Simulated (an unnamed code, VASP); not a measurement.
Be: VASP beside the unnamed code

```xyz
1
Lattice="2.0256 0.0000 0.0000 0.0000 2.0256 0.0000 0.0000 0.0000 2.0256" Properties=species:S:1:pos:R:3 pbc="T T T"
Be    0.0000    0.0000    0.0000
```

Alike in both runs: task relaxation of cell and atoms; functional r2SCAN; k mesh 8 × 8 × 8; occupations gaussian, width 0.1 eV; no spin polarisation.

|  | VASP | unnamed code |
| --- | --- | --- |
| version | VASP 6.6.1 | unnamed code |
| potentials or method | VASP PAW PBE potentials, release 64 (Be), cutoff 600 eV | scalar-relativistic, plane waves, PAW |
| valence electrons in the cell | 2 | 2 |

```csv
,VASP,unnamed code,unnamed code less VASP
"gap on the k mesh at the Fermi level, each at its own relaxed structure (eV)",none,none,-
relaxed volume (Å³/atom),10.17,10.10,-0.071
relaxed cell length with the largest relative difference (Å),2.167,2.162,-0.0051
```

VASP's potentials were made for PBE, not for r2SCAN. A gap of «none» marks a metal or a gap that the smearing closes.

The k mesh is coarse, so the values compare programs but aren't converged. Noted on VASP's run: the volume moved by over 15 %.
